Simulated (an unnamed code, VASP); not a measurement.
# Two plane-wave programs on SiC

```xyz
2
Lattice="-0.0326 2.1740 2.1740 2.1414 0.0000 2.1414 2.1740 2.1740 -0.0326" Properties=species:S:1:pos:R:3 pbc="T T T"
Si    0.0000    0.0000    0.0000
C     3.2121    3.2610    3.2121
```

Change from the starting cell: strain -0.0300 x Voigt [0, 0, 0, 0, 1, 0], atoms carried along.

Alike in both runs: task single point; functional r2SCAN; k mesh 12 × 12 × 12; occupations gaussian, width 0.05 eV; no spin polarisation.

|  | VASP | unnamed code |
| --- | --- | --- |
| version | VASP 6.6.1 | unnamed code |
| potentials or method | VASP PAW PBE potentials, release 64 (Si, C) | scalar-relativistic, plane waves, PAW |
| plane-wave cutoff (eV) | 520 | 500 |
| valence electrons in the cell | 8 | 8 |

VASP gave:

- gap on the k mesh at the Fermi level (eV): 1.59
- least direct gap on the mesh (eV): 4.78
- pressure (GPa): 1.4
- traceless stress, the component that is largest in VASP (GPa): 8.70
- rms of the force components (eV/Å): 0.137

Problem. Which values does the unnamed code return?

Solution. gap on the k mesh at the Fermi level (eV): 1.58; least direct gap on the mesh (eV): 4.77; pressure (GPa): 1.6; traceless stress, the component that is largest in VASP (GPa): 8.66; rms of the force components (eV/Å): 0.138.

VASP's potentials were made for PBE, not for r2SCAN. Atom by atom the forces differ by 0.001 eV/Å (rms over components).

Time and hardware:

- unnamed code: 7.6 s of wall time on 1 thread of an Intel Xeon 6975P-C (Granite Rapids), started by `dft run input.yaml --threads 1 --pin off --max-ram 2560MiB --backend cpu --events-out ev --progress --plain --runs-dir out`.

Each time is that of a single run on a host shared with other jobs, which can slow it. A time includes anything else that the run computed. The unnamed code was a development build. These times show the scale of the cost.
